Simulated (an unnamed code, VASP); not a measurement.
Two plane-wave programs on ZrH

```
Zr H
1.0
     3.19028    0.00000    0.00000
     0.00000    3.19028    0.00000
     0.00000    0.00000    4.99051
Zr H
2 2
Direct
  0.00000 0.50000 0.00000
  0.50000 0.00000 0.50000
  0.00000 0.00000 0.75000
  0.00000 0.00000 0.25000
```

Alike in both runs: task relaxation of cell and atoms; functional PBEsol; k mesh 14 × 14 × 8; occupations fermi-dirac, width 0.15 eV; no spin polarisation.

|  | VASP | unnamed code |
| --- | --- | --- |
| version | VASP 6.6.1 | unnamed code |
| potentials or method | VASP PAW PBE potentials, release 64 (Zr_sv, H), cutoff 600 eV | scalar-relativistic, plane waves, PAW |
| valence electrons in the cell | 26 | 26 |

VASP gave:

```
gap on the k mesh at the Fermi level, each at its own relaxed structure (eV) : none
relaxed volume (Å³/atom)                                                     : 12.73
relaxed cell length with the largest relative difference (Å)                 : 3.193
```

**Question.** Estimate the unnamed code's values.

**Answer.** gap on the k mesh at the Fermi level, each at its own relaxed structure (eV): none; relaxed volume (Å³/atom): 12.72; relaxed cell length with the largest relative difference (Å): 3.191.

VASP's potentials were made for PBE, not for PBEsol. A gap of «none» marks a metal or a gap that the smearing closes.

Run times:

|  | VASP | unnamed code |
| --- | --- | --- |
| wall time | not given | 31 s |
| run on | 1 core | 1 thread |
| processor | Intel Xeon Platinum 8488C (Sapphire Rapids) | Arm Neoverse V2 |
| launch command | `mpirun -np 1 vasp_std > vasp.out` | `dft run input.yaml --threads 1 --pin off --max-ram 3072MiB --backend cpu --events-out ev --progress --plain --runs-dir out` |

Each run was timed once on a host shared with other jobs, which can slow it. The unnamed code's time covers its whole relaxation, of 4 steps. The unnamed code was a development build.
